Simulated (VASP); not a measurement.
Wanted: the native input for a VASP 6.6.1 run.

```
Task                   : relaxation of cell and atoms
Functional             : PBE
Dispersion             : D3(BJ)
Potentials or basis    : VASP PAW PBE potentials, release 64 (Nb_sv)
Cutoff                 : 500 eV
k mesh                 : 18 × 18 × 18
Occupations            : gaussian, width 0.1 eV
Spin                   : no spin polarisation
Dipole correction      : no
Further INCAR settings : ALGO = Normal; EDIFF = 1e-07; IBRION = 2; EDIFFG = -0.002; NSW = 100; ISIF = 3
```

The structure of Nb lies in POSCAR:

```
Nb
1.0
   -1.6588161900      1.6588161900      1.6588161900
    1.6588161900     -1.6588161900      1.6588161900
    1.6588161900      1.6588161900     -1.6588161900
Nb
1
Direct
    0.0000000000      0.0000000000      0.0000000000
```

One way to write it, as run:

INCAR

```
ALGO = Normal
EDIFF = 1E-7
EDIFFG = -0.002
ENCUT = 500
GGA = PE
GGA_COMPAT = F
IBRION = 2
ISIF = 3
ISMEAR = 0
IVDW = 12
LASPH = T
LCHARG = F
LREAL = F
LWAVE = F
NELM = 120
NELMIN = 4
NSW = 100
PREC = Accurate
SIGMA = 0.1
```

KPOINTS

```
k-points
0
Gamma
  18 18 18
```

Potentials or basis: VASP PAW PBE potentials, release 64 (Nb_sv).

Launch:

```sh
$ cat potpaw_PBE.64/Nb_sv/POTCAR > POTCAR
$ mpirun -np 1 vasp_std > vasp.out
```

It gave:

```
Relaxed volume                        : 17.40 Å³/atom
Relaxed cell                          : a = 2.827 Å, b = 2.827 Å, c = 2.827 Å, α = 109.47°, β = 109.47°, γ = 109.47°
Space group after relaxing (to 0.1 Å) : Im-3m (No. 229)
Energy gained by relaxing             : 22.3 meV/atom
Ionic steps                           : 7
Pressure after relaxing               : 0.0 GPa
Band gap on the k mesh                : zero (an odd number of electrons rules out a gap without spin polarisation)
Dispersion energy per atom            : -0.763 eV
```

Run time: 68 s on 1 thread of Intel Xeon 8481C, with other jobs on the host, peak memory 0.19 GiB.
